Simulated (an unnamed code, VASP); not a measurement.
La5Mg: VASP beside the unnamed code

INCAR

```
PREC = Accurate
ENCUT = 520
EDIFF = 1E-6
ISMEAR = 1
SIGMA = 0.05
LREAL = False
LASPH = True
NELM = 60
ALGO = Normal
ISIF = 2
LWAVE = False
LCHARG = False
GGA = CA
NBANDS = 38
```

KPOINTS

```
Automatic mesh
0
Gamma
  4 4 4
```

The input POSCAR:

```
La5Mg
1.0
    6.5155541653      0.0000000000      0.0000000000
   -3.2577765761      5.6426352730      0.0000000000
    0.0000000000      0.0000000000      5.9024903969
La Mg
5 1
Direct
    0.3333333333      0.6666666667      0.5000000000
    0.0000000000      0.6884840000      0.0000000000
    0.6884840000      0.0000000000      0.0000000000
    0.3115160000      0.3115160000      0.0000000000
    0.6666666667      0.3333333333      0.5000000000
    0.0000000000      0.0000000000      0.5000000000
```

Input for the unnamed code:

```yaml
crystal:
  lattice:
    - [6.51555416533108, 0.0, 0.0]
    - [-3.257776576085839, 5.642635273028289, 0.0]
    - [0.0, 0.0, 5.902490396920088]
  atoms:
    - { symbol: La, position: [0.3333333333333333, 0.6666666666666666, 0.5] }
    - { symbol: La, position: [0.0, 0.688484, 0.0] }
    - { symbol: La, position: [0.688484, 0.0, 0.0] }
    - { symbol: La, position: [0.311516, 0.311516, 0.0] }
    - { symbol: La, position: [0.6666666666666666, 0.3333333333333333, 0.5] }
    - { symbol: Mg, position: [0.0, 0.0, 0.5] }
basis:
  ecutwfc: 517.016338673772
kpoints:
  mp_grid:
    grid: [4, 4, 4]
hamiltonian:
  xc: lda
scf:
  max_iter: 55
  occupations:
    method: methfessel_paxton
    width: 0.05
output:
  stress: true
```

Alike in both runs: task single point; functional LDA; k mesh 4 × 4 × 4; occupations methfessel-paxton of order 1, width 0.05 eV; no spin polarisation.

```csv
,VASP,unnamed code
version,VASP 6.6.1,unnamed code
potentials or method,"VASP PAW LDA potentials, release 64 (La, Mg), cutoff 520 eV","plane waves, PAW"
valence electrons in the cell,57,65
```

VASP gave:

```
pressure (GPa)                                                : -4.2
traceless stress, the component that is largest in VASP (GPa) : 0.40
```

Which values does the unnamed code return?

Pressure (GPa): -4.0; traceless stress, the component that is largest in VASP (GPa): 0.40.

LDA's correlation is that of Perdew and Zunger in VASP and of Perdew and Wang (1992) in the unnamed code. VASP's potentials hold 57 valence electrons a cell and the unnamed code's 65, so a difference there can come from the potentials and not from the codes.

Neither program's run includes spin-orbit coupling.
